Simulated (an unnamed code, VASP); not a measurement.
# Two plane-wave programs on GaN

```
Ga N
1.0
     9.56700    0.00000    0.00000
     0.00000   10.37000    0.00000
     0.00000    0.00000   21.94410
Ga N
36 36
Direct
  0.16667 0.00000 0.11393
  0.00000 0.25000 0.15588
  0.00000 0.00621 0.24157
  0.16667 0.25705 0.28128
  0.16668 0.00419 0.37118
  0.00001 0.27100 0.39732
  0.16667 0.50000 0.11393
  0.00000 0.75000 0.15588
  0.00001 0.50621 0.24156
  0.16666 0.75703 0.28128
  0.16666 0.50420 0.37119
  0.99999 0.77109 0.39734
  0.50000 0.00000 0.11393
  0.33333 0.25000 0.15588
  0.33334 0.00621 0.24157
  0.50000 0.25703 0.28128
  0.50001 0.00420 0.37119
  0.33334 0.27104 0.39732
  0.50000 0.50000 0.11393
  0.33333 0.75000 0.15588
  0.33333 0.50621 0.24156
  0.50000 0.75704 0.28128
  0.50000 0.50420 0.37118
  0.33334 0.77105 0.39732
  0.83333 0.00000 0.11393
  0.66667 0.25000 0.15588
  0.66667 0.00621 0.24157
  0.83333 0.25704 0.28128
  0.83332 0.00420 0.37119
  0.66668 0.27108 0.39732
  0.83333 0.50000 0.11393
  0.66667 0.75000 0.15588
  0.66667 0.50621 0.24156
  0.83334 0.75703 0.28128
  0.83336 0.50419 0.37118
  0.66667 0.77102 0.39732
  0.16667 0.18850 0.11393
  0.00000 0.43850 0.15588
  0.00000 0.19331 0.24269
  0.16667 0.44460 0.28222
  0.16668 0.19184 0.36865
  0.00001 0.44520 0.40854
  0.16667 0.68850 0.11393
  0.00000 0.93850 0.15588
  0.00000 0.69331 0.24268
  0.16667 0.94457 0.28222
  0.16665 0.69186 0.36867
  0.00000 0.94530 0.40856
  0.50000 0.18850 0.11393
  0.33333 0.43850 0.15588
  0.33333 0.19331 0.24269
  0.50001 0.44458 0.28222
  0.50002 0.19186 0.36866
  0.33334 0.44523 0.40853
  0.50000 0.68850 0.11393
  0.33333 0.93850 0.15588
  0.33333 0.69331 0.24269
  0.50001 0.94459 0.28222
  0.49999 0.69185 0.36865
  0.33335 0.94525 0.40855
  0.83333 0.18850 0.11393
  0.66667 0.43850 0.15588
  0.66667 0.19331 0.24268
  0.83334 0.44459 0.28222
  0.83332 0.19185 0.36865
  0.66667 0.44528 0.40854
  0.83333 0.68850 0.11393
  0.66667 0.93850 0.15588
  0.66667 0.69331 0.24269
  0.83334 0.94458 0.28222
  0.83335 0.69185 0.36866
  0.66667 0.94521 0.40854
```

Alike in both runs: task single point; functional RPBE; k mesh 1 × 1 × 1; occupations gaussian, width 0.03 eV; no spin polarisation.

|  | VASP | unnamed code |
| --- | --- | --- |
| version | VASP 6.6.1 | unnamed code |
| potentials or method | VASP PAW PBE potentials, release 64 (Ga_d, N) | scalar-relativistic, plane waves, PAW |
| plane-wave cutoff (eV) | 520 | 420 |
| valence electrons in the cell | 648 | 648 |

```tsv
	VASP	unnamed code	unnamed code less VASP
rms of the force components (eV/Å)	0.507	0.506	-0.0017
```

VASP's potentials were made for PBE, not for RPBE. The unnamed code's warnings: near symmetry operation missed by atoms.

Cost of the runs:

|  | VASP | unnamed code |
| --- | --- | --- |
| wall time | not given | 6.6 s |
| run on | 1 core | 8 threads |
| processor | Intel Xeon 6975P-C (Granite Rapids) | Intel Xeon 6975P-C (Granite Rapids) |
| launch command | `mpirun -np 1 vasp_gam > vasp.out` | `dft run input.yaml --threads 8 --pin off --max-ram 15360MiB --backend cpu --events-out ev --progress --plain --runs-dir out` |

Each run was timed once on a shared host, so it is rough. A time includes anything else that the run computed. The unnamed code was a development build. These times show the scale of the cost.
